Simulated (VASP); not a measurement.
# BeSe3 (P4mm) in VASP: single point with PBE

Aim: the single point of BeSe3 with PBE.

All numbers are computed with VASP 6.6.1; they aren't measurements. Logs are shortened: lines on timing, memory, paths and dates and some standing lists are left out, and cuts for length are marked.

### 1 The cell of the first run

It takes space group P4mm (No. 99, tetragonal). The conventional cell has a = 4.841 Å, b = 4.841 Å, c = 4.579 Å, α = 90.00°, β = 90.00°, γ = 90.00°. Be (site symmetry 4mm) has 4 Se at 2.42 Å within 3.2 Å. Se (site symmetry 4mm) has 4 Se at 2.56 Å and 4 Be at 3.53 Å within 3.6 Å. Se (site symmetry 2mm) has 2 Be at 2.42 Å and 2 Se at 2.56 Å within 3.2 Å.

The cell was generated, and may not be a known phase.

### 2 Single point, PBE

Input file INCAR:

```
PREC = Accurate
ENCUT = 600
EDIFF = 1E-6
ISMEAR = 0
SIGMA = 0.2
LREAL = F
LASPH = T
NELM = 120
ALGO = Normal
ISIF = 2
LWAVE = F
LCHARG = F
GGA = PE
NBANDS = 18
GGA_COMPAT = F
```

Input file KPOINTS:

```
regular mesh
0
Gamma
  4 4 5
```

Input file POSCAR:

```
BeSe3
1.0
    4.8413458595      0.0000000000      0.0000000000
    0.0000000000      4.8413458595      0.0000000000
    0.0000000000      0.0000000000      4.5785928469
Be Se
1 3
Direct
    0.5000000000      0.5000000000      0.4914009251
    0.0000000000      0.0000000000      0.3014739400
    0.5000000000      0.0000000000      0.4833332124
    0.0000000000      0.5000000000      0.4833332124
```

Potentials or basis: VASP PAW PBE potentials, release 64 (Be, Se).

On the command line:

```console
$ cat potpaw_PBE.64/Be/POTCAR potpaw_PBE.64/Se/POTCAR > POTCAR
$ mpirun -np 1 vasp_std > vasp.out
```

OUTCAR:

```text
PREC = Accurate
   ENCUT = 600
   EDIFF = 1E-6
   ISMEAR = 0
   LREAL = F
   LASPH = T
   NELM = 120
   ISIF = 2
   GGA = PE

 ion  position               nearest neighbor table
   1  0.500  0.500  0.491-   3 2.42   4 2.42   3 2.42   4 2.42
   2  0.000  0.000  0.301-   3 2.56   4 2.56   4 2.56   3 2.56
   3  0.500  0.000  0.483-   1 2.42   1 2.42   2 2.56   2 2.56
   4  0.000  0.500  0.483-   1 2.42   1 2.42   2 2.56   2 2.56

  LATTYP: Found a simple tetragonal cell.
 ALAT       =     4.8413458595
 C/A-ratio  =     0.9457272791

  Lattice vectors:

 A1 = (   4.8413458595,   0.0000000000,   0.0000000000)
 A2 = (   0.0000000000,   4.8413458595,   0.0000000000)
 A3 = (   0.0000000000,   0.0000000000,   4.5785928469)

Analysis of symmetry for initial positions (statically):
=====================================================================
 Subroutine PRICEL returns:
 Original cell was already a primitive cell.

 Routine SETGRP: Setting up the symmetry group for a
 simple tetragonal supercell.

 Subroutine GETGRP returns: Found  8 space group operations
 (whereof  8 operations were pure point group operations)
 out of a pool of 16 trial point group operations.

The static configuration has the point symmetry C_4v.

Analysis of symmetry for dynamics (positions and initial velocities):
=====================================================================
 Subroutine PRICEL returns:
 Original cell was already a primitive cell.

 Routine SETGRP: Setting up the symmetry group for a
 simple tetragonal supercell.

 Subroutine GETGRP returns: Found  8 space group operations
 (whereof  8 operations were pure point group operations)
 out of a pool of 16 trial point group operations.

The dynamic configuration has the point symmetry C_4v.

 Subroutine INISYM returns: Found  8 space group operations
 (whereof  8 operations are pure point group operations),
 and found     1 'primitive' translations

----------------------------------------------------------------------------------------

                                     Primitive cell

  volume of cell :     107.3159

  direct lattice vectors                    reciprocal lattice vectors
     4.841345859  0.000000000  0.000000000     0.206554134  0.000000000  0.000000000
     0.000000000  4.841345859  0.000000000     0.000000000  0.206554134  0.000000000
     0.000000000  0.000000000  4.578592847     0.000000000  0.000000000  0.218407715

  length of vectors
     4.841345859  4.841345859  4.578592847     0.206554134  0.206554134  0.218407715

  position of ions in fractional coordinates (direct lattice)
     0.500000000  0.500000000  0.491400925
     0.000000000  0.000000000  0.301473940
     0.500000000  0.000000000  0.483333212
     0.000000000  0.500000000  0.483333212

  ion indices of the primitive-cell ions
   primitive index   ion index
                 1           1
                 2           2
                 3           3
                 4           4

----------------------------------------------------------------------------------------

 KPOINTS: regular mesh

Automatic generation of k-mesh.
 Grid dimensions read from file:
 generate k-points for:    4    4    5

 Generating k-lattice:

  Cartesian coordinates                     Fractional coordinates (reciprocal lattice)
     0.051638533  0.000000000  0.000000000     0.250000000  0.000000000  0.000000000
     0.000000000  0.051638533  0.000000000     0.000000000  0.250000000  0.000000000
     0.000000000  0.000000000  0.043681543     0.000000000  0.000000000  0.200000000

  Length of vectors
     0.051638533  0.051638533  0.043681543

  Shift w.r.t. Gamma in fractional coordinates (k-lattice)
     0.000000000  0.000000000  0.000000000

 Subroutine IBZKPT returns following result:
 ===========================================

 Found     18 irreducible k-points:

 Following reciprocal coordinates:
            Coordinates               Weight
  0.000000  0.000000  0.000000      1.000000
  0.250000  0.000000  0.000000      4.000000
  0.500000  0.000000  0.000000      2.000000
  0.250000  0.250000  0.000000      4.000000
  0.500000  0.250000  0.000000      4.000000
  0.500000  0.500000  0.000000      1.000000
[... 10 lines left out ...]
  0.500000  0.250000  0.400000      8.000000
  0.500000  0.500000  0.400000      2.000000
   k-points           NKPTS =     18   k-points in BZ     NKDIM =     18   number of bands    NBANDS=     18
   number of dos      NEDOS =    301   number of ions     NIONS =      4
   total plane-waves  NPLWV =  64000
   dimension x,y,z NGX =    40 NGY =   40 NGZ =   40
   dimension x,y,z NGXF=    80 NGYF=   80 NGZF=   80
   ions per type =               1   3
   NGX,Y,Z   is equivalent  to a cutoff of  13.74, 13.74, 14.52 a.u.
   NGXF,Y,Z  is equivalent  to a cutoff of  27.47, 27.47, 29.05 a.u.
 SYSTEM =  unknown system
   PREC   = accura    normal or accurate (medium, high low for compatibility)
   ISTART =      0    job   : 0-new  1-cont  2-samecut
   ICHARG =      2    charge: 1-file 2-atom 10-const
   ISPIN  =      1    spin polarized calculation?
   LNONCOLLINEAR =      F non collinear calculations
   LSORBIT =      F    spin-orbit coupling
   LASPH  =      T    aspherical Exc in radial PAW
   ENCUT  =  600.0 eV  44.10 Ry    6.64 a.u.   9.67  9.67  9.14*2*pi/ulx,y,z
   NELM   =    120;   NELMIN=  2; NELMDL= -5     # of ELM steps
   EDIFF  = 0.1E-05   stopping-criterion for ELM
   LREAL  =      F    real-space projection
   EDIFFG = 0.1E-04   stopping-criterion for IOM
   NSW    =      0    number of steps for IOM
   IBRION =     -1    ionic relax: 0-MD 1-quasi-New 2-CG
   NFREE  =      0    steps in history (QN), initial steepest desc. (CG)
   ISIF   =      2    stress and relaxation
   ISYM   =      2    0-nonsym 1-usesym 2-fastsym
   POTIM  = 0.5000    time-step for ionic-motion
   TEBEG  =    0.0;   TEEND  =   0.0 temperature during run
   PSTRESS=    0.0 pullay stress
   NELECT =      20.0000    total number of electrons
   NUPDOWN=      -1.0000    fix difference up-down
   EMIN   =  10.00;   EMAX   =-10.00  energy-range for DOS
   EFERMI =   0.00;   METHOD = LEGACY
   ISMEAR =     0;   SIGMA  =   0.20  broadening in eV -4-tet -1-fermi 0-gaus
   EFERMI_NEDOS =   21; number of points for ismear=-14 and -15
   IALGO  =     38    algorithm
   IMIX   =      4    mixing-type and parameters
     AMIX     =   0.40;   BMIX     =  1.00
     AMIX_MAG =   1.60;   BMIX_MAG =  1.00
  volume/ion in A,a.u.               =      26.83       181.05
  Fermi-wavevector in a.u.,A,eV,Ry     =   0.935112  1.767105 11.897391  0.874434
  Thomas-Fermi vector in A             =   2.061985
   LORBIT       =      0    0 simple, 1 ext, 2 COOP (PROOUT), +10 PAW based schemes
   GGA     = PE    functional components
   LHFCALC =     F    Hartree Fock is set to
   AEXX    =    0.0000 exact exchange contribution
   IVDW    =     0    specifies the selected vdW correction
   LEPSILON=     F    determine dielectric tensor
   LRPA    =     F    only Hartree local field effects (RPA)
 non-spin polarized calculation
 Gauss-broadening in eV      SIGMA  =   0.20
  energy-cutoff  :      600.00
  volume of cell :      107.32
 maximum number of plane-waves:      3631
 NGX is ok and might be reduce to    40

 number of electron      20.0000002 magnetization

 Free energy of the ion-electron system (eV)
  ---------------------------------------------------
  ext. energy  EPLUGINS =         0.00000000
  ---------------------------------------------------
  free energy    TOTEN  =       -13.59932528 eV

  energy without entropy =      -13.52577966  energy(sigma->0) =      -13.56255247

 E-fermi :   2.5005     XC(G=0):  -8.0741

 val. band max:        2.4764748408   @ k =   0.5000   0.0000   0.2000
 cond. band min:       2.5113966719   @ k =   0.5000   0.0000   0.0000
 fundamental gap:      0.0349218311
 Fermi energy:         2.5005298390

 k-point     1 :       0.0000    0.0000    0.0000
  band No.  band energies     occupation
      1     -13.4762      2.00000
      2     -10.1407      2.00000
      3      -8.5947      2.00000
      4      -4.3732      2.00000
      5      -4.3732      2.00000
      6      -0.8146      2.00000
[... 10 lines left out ...]
     17      10.2525      0.00000
     18      10.7917      0.00000

 k-point     2 :       0.2500    0.0000    0.0000
  band No.  band energies     occupation
      1     -13.2125      2.00000
      2     -10.6196      2.00000
      3      -8.9548      2.00000
      4      -4.1158      2.00000
      5      -3.2215      2.00000
      6      -1.3932      2.00000
[... 10 lines left out ...]
     17       8.4839      0.00000
     18      10.0647      0.00000

 k-point     3 :       0.5000    0.0000    0.0000
  band No.  band energies     occupation
      1     -12.7977      2.00000
      2     -11.3118      2.00000
      3      -9.0954      2.00000
      4      -3.7255      2.00000
      5      -2.2229      2.00000
      6      -2.0902      2.00000
[... 10 lines left out ...]
     17       8.1638      0.00000
     18      10.1372      0.00000

 k-point     4 :       0.2500    0.2500    0.0000
  band No.  band energies     occupation
      1     -12.9316      2.00000
      2     -10.7653      2.00000
      3      -9.6426      2.00000
      4      -3.5989      2.00000
      5      -2.5524      2.00000
      6      -2.5215      2.00000
[... 249 lines left out ...]
      4      -3.6554      2.00000
      5      -2.7307      2.00000
      6      -2.5353      2.00000
[... 10 lines left out ...]
     17       9.8327      0.00000
     18       9.9263      0.00000

 k-point    17 :       0.5000    0.2500    0.4000
  band No.  band energies     occupation
      1     -12.4018      2.00000
      2     -11.2215      2.00000
      3      -9.9871      2.00000
      4      -3.6512      2.00000
      5      -2.9058      2.00000
      6      -1.5471      2.00000
[... 10 lines left out ...]
     17       9.7801      0.00000
     18      10.2460      0.00000

 k-point    18 :       0.5000    0.5000    0.4000
  band No.  band energies     occupation
      1     -11.6230      2.00000
      2     -11.1827      2.00000
      3     -11.1827      2.00000
      4      -4.2312      2.00000
      5      -1.9651      2.00000
      6      -1.4049      2.00000
[... 10 lines left out ...]
     17       9.4840      0.00000
     18       9.9740      0.00000

------------------------ aborting loop because EDIFF is reached ----------------------------------------

  FORCE on cell =-STRESS in cart. coord.  units (eV):
  Direction    XX          YY          ZZ          XY          YZ          ZX
  --------------------------------------------------------------------------------------
  -------------------------------------------------------------------------------------
  Total        0.0697175      0.0697175      0.2366481      0.0000000      0.0000000      0.0000000
  in kB        1.0408504      1.0408504      3.5330467      0.0000000      0.0000000      0.0000000
  external PRESSURE =       1.8715825 kB  Pullay stress =       0.0000000 kB

 VOLUME and BASIS-vectors are now :
 -----------------------------------------------------------------------------
  energy-cutoff  :      600.00
  volume of cell :      107.32
      direct lattice vectors                 reciprocal lattice vectors
     4.841345859  0.000000000  0.000000000     0.206554134  0.000000000  0.000000000
     0.000000000  4.841345859  0.000000000     0.000000000  0.206554134  0.000000000
     0.000000000  0.000000000  4.578592847     0.000000000  0.000000000  0.218407715

 POSITION                                       TOTAL-FORCE (eV/Angst)
 -----------------------------------------------------------------------------------
      2.42067      2.42067      2.24992         0.000000     -0.000000      0.022079
      0.00000      0.00000      1.38033         0.000000     -0.000000     -0.064589
      2.42067      0.00000      2.21299         0.000000     -0.000000      0.021255
      0.00000      2.42067      2.21299         0.000000      0.000000      0.021255
 -----------------------------------------------------------------------------------
    total drift:                                0.000000      0.000000      0.000220

  FREE ENERGIE OF THE ION-ELECTRON SYSTEM (eV)
  ---------------------------------------------------
  free  energy   TOTEN  =       -13.5993252775 eV

  energy  without entropy=      -13.5257796611  energy(sigma->0) =      -13.56255247
```

It took 33 s on 1 thread of Intel Xeon (Emerald Rapids), shared host; peak memory 0.24 GiB.

What came out:

```
Free energy            : -13.5993 eV
Pressure               : 0.2 GPa
Largest force          : 0.065 eV/Å
Band gap on the k mesh : zero (bands 10 and 11 overlap by 0.29 eV)
```

Forces on the atoms (eV/Å):
```
Be   0.000  0.000  0.022
Se   0.000  0.000 -0.065
Se   0.000  0.000  0.021
Se   0.000  0.000  0.021
```

Caveat: semilocal functionals underestimate gaps, and a narrow one can read as zero; this functional lacks dispersion, which binds layers or chains, so the pressure and a relaxed spacing across them are unreliable.

The gap in the log of VASP goes by the Fermi energy; the results here count the filled bands.